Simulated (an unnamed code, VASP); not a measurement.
# One calculation of Hf3H4, two programs

INCAR

```
PREC = Accurate
ENCUT = 600
EDIFF = 1E-7
ISMEAR = 0
SIGMA = 0.2
LREAL = F
LASPH = T
NELM = 80
ALGO = Normal
ISIF = 3
LWAVE = F
LCHARG = F
GGA = PE
IBRION = 2
NSW = 36
EDIFFG = -0.08
```

KPOINTS

```
regular mesh
0
Gamma
  7 7 7
```

The input POSCAR:

```
Hf3H4
1.0
   -1.6600000000      1.6600000000      7.0500000000
    1.6600000000     -1.6600000000      7.0500000000
    1.6600000000      1.6600000000     -7.0500000000
Hf H
3 4
Direct
    0.0000000000      0.0000000000      0.0000000000
    0.3333000000      0.3333000000      0.0000000000
    0.6667000000      0.6667000000      0.0000000000
    0.5833000000      0.0833000000      0.5000000000
    0.0833000000      0.5833000000      0.5000000000
    0.4167000000      0.9167000000      0.5000000000
    0.9167000000      0.4167000000      0.5000000000
```

Input for the unnamed code:

```yaml
crystal:
  lattice:
    - [-1.66, 1.66, 7.05]
    - [1.66, -1.66, 7.05]
    - [1.66, 1.66, -7.05]
  atoms:
    - { symbol: Hf, position: [0.0, 0.0, 0.0] }
    - { symbol: Hf, position: [0.3333, 0.3333, 0.0] }
    - { symbol: Hf, position: [0.6667, 0.6667, 0.0] }
    - { symbol: H, position: [0.5833, 0.0833, 0.5] }
    - { symbol: H, position: [0.0833, 0.5833, 0.5] }
    - { symbol: H, position: [0.4167, 0.9167, 0.5] }
    - { symbol: H, position: [0.9167, 0.4167, 0.5] }
basis:
  ecutwfc: 420
kpoints:
  mp_grid: { grid: [7, 7, 7] }
hamiltonian:
  xc: pbe
scf:
  occupations: { method: gaussian, width: 0.2 }
  lower_state_search: "off"
output:
  forces: true
  stress: true
  eigenvalues: true
relax:
  adjacent_minimum: "off"
  f_tol: 0.08
  max_steps: 16
  cell: { stress_tol: 0.8 }
```

Alike in both runs: task relaxation of cell and atoms; functional PBE; k mesh 7 × 7 × 7; occupations gaussian, width 0.2 eV; no spin polarisation.

|  | VASP | unnamed code |
| --- | --- | --- |
| version | VASP 6.6.1 | unnamed code |
| potentials or method | VASP PAW PBE potentials, release 64 (Hf_pv, H) | scalar-relativistic, plane waves, PAW |
| plane-wave cutoff (eV) | 600 | 420 |
| valence electrons in the cell | 34 | 82 |

```csv
,VASP,unnamed code,unnamed code less VASP
"gap on the k mesh at the Fermi level, each at its own relaxed structure (eV)",none,none,-
relaxed volume (Å³/atom),10.95,11.01,+0.066
relaxed length of the cell vector where the two differ most in proportion (Å),7.407,7.425,+0.0183
```

A gap of «none» marks a metal or a gap that the smearing closes. VASP's potentials hold 34 valence electrons a cell and the unnamed code's 82, so a difference there can come from the potentials and not from the codes.

The k mesh is coarse, so the values compare programs but aren't converged. Neither program's run includes spin-orbit coupling.

Time and hardware:

|  | unnamed code | VASP |
| --- | --- | --- |
| wall time | 57 s | not given |
| run on | 1 thread | 1 core |
| processor | Arm Neoverse V1 | Intel Xeon 8259CL |
| launch command | `dft run input.yaml --threads 1 --pin off --max-ram 2560MiB --backend cpu --events-out ev --progress --plain --runs-dir out` | `mpirun -np 1 vasp_std > vasp.out` |

Each run was timed once on a host shared with other jobs, which can slow it. The unnamed code's time covers its whole relaxation, of 5 steps. The unnamed code was a development build.
